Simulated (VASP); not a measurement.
A run of VASP 6.6.1 is set up as follows.

File INCAR:

```
ALGO = Normal
EDIFF = 1E-7
ENCUT = 520
GGA = PS
ISIF = 2
ISMEAR = -1
LASPH = T
LCHARG = F
LREAL = F
LWAVE = F
NBANDS = 12
NELM = 60
PREC = Accurate
SIGMA = 0.1
```

The input KPOINTS:

```
k-points
0
Gamma
  15 15 15
```

Contents of POSCAR:

```
Sb
1.0
    2.1586665081      1.2463066896      3.6970032306
   -2.1586665081      1.2463066896      3.6970032306
    0.0000000000     -2.4926133791      3.6970032306
Sb
2
Direct
    0.2355850930      0.2355850930      0.2355850930
    0.7644149070      0.7644149070      0.7644149070
```

Potentials or basis: VASP PAW PBE potentials, release 64 (Sb).

The run is started by

```sh
$ cat potpaw_PBE.64/Sb/POTCAR > POTCAR
$ mpirun -np 1 vasp_std > vasp.out
```

What does it give for the band gap on the k mesh?

Zero (bands 5 and 6 overlap by 0.13 eV).

Predict the largest force.

0.085 eV/Å.

Predict the pressure.

0.2 GPa.

Forces in eV/Å, atoms in the order of the input:
```
Sb   0.000  0.000  0.085
Sb   0.000  0.000 -0.085
```

Caveat: the PAW data sets were made with another functional, which shifts forces and pressure a little; spin-orbit coupling is left out, which moves the levels of the heavy elements.

The PBEsol single point behind this (2 atoms in its input) needed 2.5 min on one MPI rank of Intel Xeon Platinum 8259CL (Skylake/Cascade Lake). The host was shared with other jobs.
